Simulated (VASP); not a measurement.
# Y3HfC3 (Pmma) in VASP: single point with PBE

Aim: the single point of Y3HfC3 with PBE.

Everything below comes from runs of VASP 6.6.1. Logs are shortened: lines on timing, memory, paths and dates and some standing lists are left out, and cuts for length are marked.

## 1. The cell of the first run

The structure is orthorhombic, space group Pmma (No. 51). The conventional cell has a = 7.098 Å, b = 3.601 Å, c = 10.061 Å, α = 90.00°, β = 90.00°, γ = 90.00°. Y (site symmetry m) has 3 C at 2.37 to 2.49 Å and 4 Hf at 3.15 to 3.30 Å within 3.3 Å. Within 3.3 Å of Y (site symmetry mm2) lie 9 C at 2.50 to 2.71 Å. Within 2.7 Å of Hf (site symmetry mm2) lie 1 C at 2.04 Å. Within 1.8 Å of C (site symmetry m) lie 1 C at 1.32 Å. Within 2.7 Å of C (site symmetry mm2) lie 1 Hf at 2.04 Å and 5 Y at 2.49 to 2.50 Å.

## 2. Single point, PBE

INCAR reads:

```
SYSTEM = Y3HfC3
PREC = Accurate
ENCUT = 600
EDIFF = 1E-6
ISMEAR = -1
SIGMA = 0.1
LREAL = .FALSE.
LASPH = .TRUE.
NELM = 120
ALGO = Normal
ISIF = 2
LWAVE = .FALSE.
LCHARG = .FALSE.
GGA = PE
NBANDS = 68
GGA_COMPAT = .FALSE.
KPAR = 4
```

KPOINTS reads:

```
Automatic mesh
0
G
  5 9 4
  0 0 0
```

POSCAR reads:

```
Y3HfC3
1.0
    7.0975610000      0.0000000000      0.0000000000
    0.0000000000      3.6012120000      0.0000000000
    0.0000000000      0.0000000000     10.0605010000
Y Hf C
6 2 6
Direct
    0.4921300000      0.5000000000      0.1989500000
    0.0078700000      0.5000000000      0.1989500000
    0.9921300000      0.5000000000      0.8010500000
    0.5078700000      0.5000000000      0.8010500000
    0.2500000000      0.0000000000      0.4582400000
    0.7500000000      0.0000000000      0.5417600000
    0.2500000000      0.0000000000      0.0068000000
    0.7500000000      0.0000000000      0.9932000000
    0.4911000000      0.5000000000      0.5655000000
    0.0089000000      0.5000000000      0.5655000000
    0.9911000000      0.5000000000      0.4345000000
    0.5089000000      0.5000000000      0.4345000000
    0.2500000000      0.0000000000      0.2093000000
    0.7500000000      0.0000000000      0.7907000000
```

Potentials or basis: VASP PAW PBE potentials, release 64 (Y_sv, Hf_pv, C).

Command:

```
$ cat potpaw_PBE.64/Y_sv/POTCAR potpaw_PBE.64/Hf_pv/POTCAR potpaw_PBE.64/C/POTCAR > POTCAR
$ mpirun -np 4 vasp_std > vasp.out
```

OUTCAR:

```text
SYSTEM = Y3HfC3
   PREC = Accurate
   ENCUT = 600
   EDIFF = 1E-6
   ISMEAR = -1
   LREAL = .FALSE.
   LASPH = .TRUE.
   NELM = 120
   ISIF = 2
   GGA = PE

 ion  position               nearest neighbor table
   1  0.492  0.500  0.199-  12 2.37  13 2.49  13 2.49   7 3.15   7 3.15   8 3.30   8 3.30   2 3.44
                             5 3.61   5 3.61   2 3.66   4 4.00   6 4.30   6 4.30
   2  0.008  0.500  0.199-  11 2.37  13 2.49  13 2.49   7 3.15   7 3.15   8 3.30   8 3.30   1 3.44
                             5 3.61   5 3.61   1 3.66   3 4.00   6 4.30   6 4.30
   3  0.992  0.500  0.801-  10 2.37  14 2.49  14 2.49   8 3.15   8 3.15   7 3.30   7 3.30   4 3.44
                             6 3.61   6 3.61   4 3.66   2 4.00   5 4.30   5 4.30
   4  0.508  0.500  0.801-   9 2.37  14 2.49  14 2.49   8 3.15   8 3.15   7 3.30   7 3.30   3 3.44
                             6 3.61   6 3.61   3 3.66   1 4.00   5 4.30   5 4.30
   5  0.250  0.000  0.458-  13 2.50  12 2.58  11 2.58  11 2.58  12 2.58   9 2.71  10 2.71  10 2.71
                             9 2.71   2 3.61   1 3.61   1 3.61   2 3.61   6 3.65   6 3.65   4 4.30
   6  0.750  0.000  0.542-  14 2.50  10 2.58   9 2.58   9 2.58  10 2.58  12 2.71  11 2.71  11 2.71
                            12 2.71   4 3.61   3 3.61   3 3.61   4 3.61   5 3.65   5 3.65   2 4.30
   7  0.250  0.000  0.007-  13 2.04   2 3.15   1 3.15   1 3.15   2 3.15   4 3.30   3 3.30   3 3.30
                             4 3.30   8 3.55   8 3.55
   8  0.750  0.000  0.993-  14 2.04   4 3.15   3 3.15   3 3.15   4 3.15   1 3.30   2 3.30   2 3.30
                             1 3.30   7 3.55   7 3.55
   9  0.491  0.500  0.566-  12 1.32   4 2.37   6 2.58   6 2.58   5 2.71   5 2.71
  10  0.009  0.500  0.566-  11 1.32   3 2.37   6 2.58   6 2.58   5 2.71   5 2.71
  11  0.991  0.500  0.434-  10 1.32   2 2.37   5 2.58   5 2.58   6 2.71   6 2.71
  12  0.509  0.500  0.434-   9 1.32   1 2.37   5 2.58   5 2.58   6 2.71   6 2.71
  13  0.250  0.000  0.209-   7 2.04   2 2.49   1 2.49   1 2.49   2 2.49   5 2.50
  14  0.750  0.000  0.791-   8 2.04   4 2.49   3 2.49   3 2.49   4 2.49   6 2.50

  LATTYP: Found a simple orthorhombic cell.
 ALAT       =     3.6012120000
 B/A-ratio  =     1.9708811922
 C/A-ratio  =     2.7936430846

  Lattice vectors:

 A1 = (   0.0000000000,  -3.6012120000,   0.0000000000)
 A2 = (   7.0975610000,   0.0000000000,   0.0000000000)
 A3 = (   0.0000000000,   0.0000000000,  10.0605010000)

Analysis of symmetry for initial positions (statically):
=====================================================================
 Subroutine PRICEL returns:
 Original cell was already a primitive cell.

 Routine SETGRP: Setting up the symmetry group for a
 simple orthorhombic supercell.

 Subroutine GETGRP returns: Found  8 space group operations
 (whereof  4 operations were pure point group operations)
 out of a pool of  8 trial point group operations.

The static configuration has the point symmetry C_2h.
 The point group associated with its full space group is D_2h.

Analysis of symmetry for dynamics (positions and initial velocities):
=====================================================================
 Subroutine PRICEL returns:
 Original cell was already a primitive cell.

 Routine SETGRP: Setting up the symmetry group for a
 simple orthorhombic supercell.

 Subroutine GETGRP returns: Found  8 space group operations
 (whereof  4 operations were pure point group operations)
 out of a pool of  8 trial point group operations.

The dynamic configuration has the point symmetry C_2h.
 The point group associated with its full space group is D_2h.

 Subroutine INISYM returns: Found  8 space group operations
 (whereof  4 operations are pure point group operations),
 and found     1 'primitive' translations

----------------------------------------------------------------------------------------

                                     Primitive cell

  volume of cell :     257.1446

  direct lattice vectors                    reciprocal lattice vectors
     7.097561000  0.000000000  0.000000000     0.140893470  0.000000000  0.000000000
     0.000000000  3.601212000  0.000000000     0.000000000  0.277684291  0.000000000
     0.000000000  0.000000000 10.060501000     0.000000000  0.000000000  0.099398628

  length of vectors
     7.097561000  3.601212000 10.060501000     0.140893470  0.277684291  0.099398628

  position of ions in fractional coordinates (direct lattice)
     0.492130000  0.500000000  0.198950000
[... 42 lines left out ...]
     0.028178694  0.000000000  0.000000000     0.200000000  0.000000000  0.000000000
     0.000000000  0.030853810  0.000000000     0.000000000  0.111111111  0.000000000
     0.000000000  0.000000000  0.024849657     0.000000000  0.000000000  0.250000000

  Length of vectors
     0.028178694  0.030853810  0.024849657

  Shift w.r.t. Gamma in fractional coordinates (k-lattice)
     0.000000000  0.000000000  0.000000000

 Subroutine IBZKPT returns following result:
 ===========================================

 Found     45 irreducible k-points:

 Following reciprocal coordinates:
            Coordinates               Weight
  0.000000  0.000000  0.000000      1.000000
  0.200000  0.000000  0.000000      2.000000
  0.400000  0.000000  0.000000      2.000000
  0.000000  0.111111  0.000000      2.000000
  0.200000  0.111111  0.000000      4.000000
  0.400000  0.111111  0.000000      4.000000
[... 16 lines left out ...]
  0.200000  0.222222  0.250000      8.000000
  0.400000  0.222222  0.250000      8.000000
 [... further k-points ...]
   k-points           NKPTS =     45   k-points in BZ     NKDIM =     45   number of bands    NBANDS=     68
   number of dos      NEDOS =    301   number of ions     NIONS =     14
   total plane-waves  NPLWV = 144000
   dimension x,y,z NGX =    60 NGY =   30 NGZ =   80
   dimension x,y,z NGXF=   120 NGYF=   60 NGZF=  160
   ions per type =               6   2   6
   NGX,Y,Z   is equivalent  to a cutoff of  14.05, 13.85, 13.22 a.u.
   NGXF,Y,Z  is equivalent  to a cutoff of  28.11, 27.70, 26.44 a.u.
 SYSTEM =  Y3HfC3
   PREC   = accura    normal or accurate (medium, high low for compatibility)
   ISTART =      0    job   : 0-new  1-cont  2-samecut
   ICHARG =      2    charge: 1-file 2-atom 10-const
   ISPIN  =      1    spin polarized calculation?
   LNONCOLLINEAR =      F non collinear calculations
   LSORBIT =      F    spin-orbit coupling
   LASPH  =      T    aspherical Exc in radial PAW
   ENCUT  =  600.0 eV  44.10 Ry    6.64 a.u.  14.18  7.19 20.09*2*pi/ulx,y,z
   NELM   =    120;   NELMIN=  2; NELMDL= -5     # of ELM steps
   EDIFF  = 0.1E-05   stopping-criterion for ELM
   LREAL  =      F    real-space projection
[... 7 lines left out ...]
   TEBEG  =    0.0;   TEEND  =   0.0 temperature during run
   PSTRESS=    0.0 pullay stress
   NELECT =     110.0000    total number of electrons
   NUPDOWN=      -1.0000    fix difference up-down
   EMIN   =  10.00;   EMAX   =-10.00  energy-range for DOS
   EFERMI =   0.00;   METHOD = LEGACY
   ISMEAR =    -1;   SIGMA  =   0.10  broadening in eV -4-tet -1-fermi 0-gaus
   EFERMI_NEDOS =   21; number of points for ismear=-14 and -15
   IALGO  =     38    algorithm
   IMIX   =      4    mixing-type and parameters
     AMIX     =   0.40;   BMIX     =  1.00
     AMIX_MAG =   1.60;   BMIX_MAG =  1.00
  volume/ion in A,a.u.               =      18.37       123.95
  Fermi-wavevector in a.u.,A,eV,Ry     =   1.233521  2.331017 20.702275  1.521574
  Thomas-Fermi vector in A             =   2.368248
   LORBIT       =      0    0 simple, 1 ext, 2 COOP (PROOUT), +10 PAW based schemes
   GGA     = PE    functional components
   LHFCALC =     F    Hartree Fock is set to
   AEXX    =    0.0000 exact exchange contribution
   IVDW    =     0    specifies the selected vdW correction
   LEPSILON=     F    determine dielectric tensor
   LRPA    =     F    only Hartree local field effects (RPA)
 non-spin polarized calculation
  energy-cutoff  :      600.00
  volume of cell :      257.14
 maximum number of plane-waves:      8618
 NGX is ok and might be reduce to    60

 number of electron     109.9999995 magnetization

 Free energy of the ion-electron system (eV)
  ---------------------------------------------------
  ext. energy  EPLUGINS =         0.00000000
  ---------------------------------------------------
  free energy    TOTEN  =      -116.71121236 eV

  energy without entropy =     -116.42310418  energy(sigma->0) =     -116.56715827

 E-fermi :   4.1104     XC(G=0): -10.4810

 val. band max:        4.1069462961   @ k =   0.2000   0.4444   0.5000
 cond. band min:       4.1202508704   @ k =   0.2000   0.0000   0.5000
 fundamental gap:      0.0133045744
 Fermi energy:         4.1103636434

 k-point     1 :       0.0000    0.0000    0.0000
  band No.  band energies     occupation
      1     -38.1896      2.00000
      2     -38.1681      2.00000
      3     -37.6850      2.00000
      4     -37.6833      2.00000
      5     -37.6570      2.00000
      6     -37.6535      2.00000
[... 1669 lines left out ...]
     66       6.8990      0.00000
     67       7.0569      0.00000

 [... further k-points ...]

 [bands above 67 left out]

------------------------ aborting loop because EDIFF is reached ----------------------------------------

  FORCE on cell =-STRESS in cart. coord.  units (eV):
  Direction    XX          YY          ZZ          XY          YZ          ZX
  --------------------------------------------------------------------------------------
  -------------------------------------------------------------------------------------
  Total        6.1604000      5.4782958     12.9199008      0.0000000      0.0000000      0.0000000
  in kB       38.3832779     34.1333276     80.4993420      0.0000000      0.0000000      0.0000000
  external PRESSURE =      51.0053158 kB  Pullay stress =       0.0000000 kB

 VOLUME and BASIS-vectors are now :
 -----------------------------------------------------------------------------
  energy-cutoff  :      600.00
  volume of cell :      257.14
      direct lattice vectors                 reciprocal lattice vectors
     7.097561000  0.000000000  0.000000000     0.140893470  0.000000000  0.000000000
     0.000000000  3.601212000  0.000000000     0.000000000  0.277684291  0.000000000
     0.000000000  0.000000000 10.060501000     0.000000000  0.000000000  0.099398628

 POSITION                                       TOTAL-FORCE (eV/Angst)
 -----------------------------------------------------------------------------------
      3.49292      1.80061      2.00154        -0.204253      0.000000      1.154728
      0.05586      1.80061      2.00154         0.204253      0.000000      1.154728
      7.04170      1.80061      8.05896        -0.204253      0.000000     -1.154728
      3.60464      1.80061      8.05896         0.204253      0.000000     -1.154728
      1.77439      0.00000      4.61012         0.000000      0.000000      0.459319
      5.32317      0.00000      5.45038         0.000000      0.000000     -0.459319
      1.77439      0.00000      0.06841        -0.000000      0.000000     -0.484918
      5.32317      0.00000      9.99209         0.000000      0.000000      0.484918
      3.48561      1.80061      5.68921         0.149081     -0.000000     -0.163455
      0.06317      1.80061      5.68921        -0.149081     -0.000000     -0.163455
      7.03439      1.80061      4.37129         0.149081     -0.000000      0.163455
      3.61195      1.80061      4.37129        -0.149081      0.000000      0.163455
      1.77439      0.00000      2.10566         0.000000      0.000000      0.505505
      5.32317      0.00000      7.95484         0.000000      0.000000     -0.505505
 -----------------------------------------------------------------------------------
    total drift:                                0.000000      0.000000     -0.000000

  FREE ENERGIE OF THE ION-ELECTRON SYSTEM (eV)
  ---------------------------------------------------
  free  energy   TOTEN  =      -116.7112123583 eV

  energy  without entropy=     -116.4231041799  energy(sigma->0) =     -116.56715827
```

Wall time 6.1 min (4 MPI ranks of Intel Xeon Platinum 8375C at 2.90GHz (Ice Lake), shared host); peak memory 0.93 GiB.

Results:

| Item | Value |
| --- | --- |
| Free energy | -116.7112 eV |
| Pressure | 5.1 GPa |
| Largest force | 1.173 eV/Å |
| Band gap on the k mesh | zero (bands 55 and 56 overlap by 0.55 eV) |

Forces in eV/Å, atoms in the order of the input:
```
Y   -0.204  0.000  1.155
Y    0.204  0.000  1.155
Y   -0.204  0.000 -1.155
Y    0.204  0.000 -1.155
Y    0.000  0.000  0.459
Y    0.000  0.000 -0.459
Hf   0.000  0.000 -0.485
Hf   0.000  0.000  0.485
C    0.149  0.000 -0.163
C   -0.149  0.000 -0.163
C    0.149  0.000  0.163
C   -0.149  0.000  0.163
C    0.000  0.000  0.506
C    0.000  0.000 -0.506
```

Levels at points of the mesh, in eV from the Fermi level:
```
           k point  band 53  band 54  band 55  band 56  band 57  band 58
(0.00, 0.00, 0.00)    -0.53    -0.05     0.11     0.47     0.48     0.89
(0.00, 0.00, 0.50)    -0.24    -0.10    -0.06     0.60     0.76     0.96
```

Caveat: the cell stands under pressure; spin-orbit coupling is left out, which moves the levels of the heavy elements; forces of over 1 eV/Å act on the atoms, so gaps and moduli don't describe the material at rest.
